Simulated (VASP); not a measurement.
Crystal: Zn2SiN2.

```
CELL_PARAMETERS angstrom
4.10521 0.00000 0.00000
-2.05261 3.55522 0.00000
0.00000 0.00000 4.80417
ATOMIC_POSITIONS crystal
Zn 0.33333 0.66667 0.50000
Zn 0.66667 0.33333 0.50000
Si 0.00000 0.00000 0.50000
N 0.33333 0.66667 0.00000
N 0.66667 0.33333 0.00000
```

The cell was generated, and may not be a known phase.

* Program: VASP 6.6.1
* Task: relaxation of cell and atoms
* Functional: PBE
* Potentials or basis: VASP PAW PBE potentials, release 64 (Zn, Si, N)
* Cutoff: 600 eV
* k mesh: 6 × 6 × 4
* Occupations: gaussian, width 0.1 eV
* Spin: no spin polarisation

At the start: pressure 2.0 GPa; volume 14.02 Å³/atom.

Task: Where does the relaxation end?

Result: Over 12 steps the energy falls by 413.3 meV/atom and the volume is 15.41 Å³/atom (+9.9 %); space group P6/mmm (No. 191, to 0.1 Å) before and after.

The path:
| step | energy change (eV) | largest force (eV/Å) | pressure (GPa) | volume (Å³) |
| --- | --- | --- | --- | --- |
| 1 | 0.0000 | 0.0000 | 1.98 | 70.12 |
| 2 | -0.7357 | 0.0000 | -3.37 | 71.56 |
| 3 | -1.2654 | 0.0000 | -4.56 | 72.37 |
| 4 | -1.5977 | 0.0000 | 14.88 | 71.29 |
| 5 | -1.7221 | 0.0000 | -2.61 | 72.42 |
| 6 | -1.9990 | 0.0000 | 3.20 | 72.06 |
| 7 | -1.9903 | 0.0000 | 5.75 | 71.90 |
| 8 | -2.0003 | 0.0000 | 4.68 | 71.97 |
| 9 | -2.0240 | 0.0000 | -3.59 | 79.25 |
| 10 | -2.0552 | 0.0000 | -0.37 | 75.99 |
| 11 | -2.0648 | 0.0000 | 0.19 | 77.42 |
| 12 | -2.0663 | 0.0000 | 0.02 | 77.05 |

Final structure:
```cif
data_structure
_symmetry_space_group_name_H-M 'P 1'
_symmetry_Int_Tables_number 1
_cell_length_a 4.9712
_cell_length_b 4.9712
_cell_length_c 3.5999
_cell_angle_alpha 90.000
_cell_angle_beta 90.000
_cell_angle_gamma 120.000
_cell_volume 77.05
loop_
_atom_site_label
_atom_site_type_symbol
_atom_site_fract_x
_atom_site_fract_y
_atom_site_fract_z
_atom_site_occupancy
Zn1 Zn 0.33333 0.66667 0.50000 1
Zn2 Zn 0.66667 0.33333 0.50000 1
Si1 Si 0.00000 0.00000 0.50000 1
N1 N 0.33333 0.66667 0.00000 1
N2 N 0.66667 0.33333 0.00000 1
```

Caveat: a cell axis changed by over 15 % at a fixed basis, so the end point is rough.

Run time: the PBE cell relaxation behind this (5 atoms in its input) needed 16 min on one MPI rank of Intel Xeon 8259CL. The command was `mpirun -np 1 vasp_std > vasp.out`. The host was shared, so the time is rough.
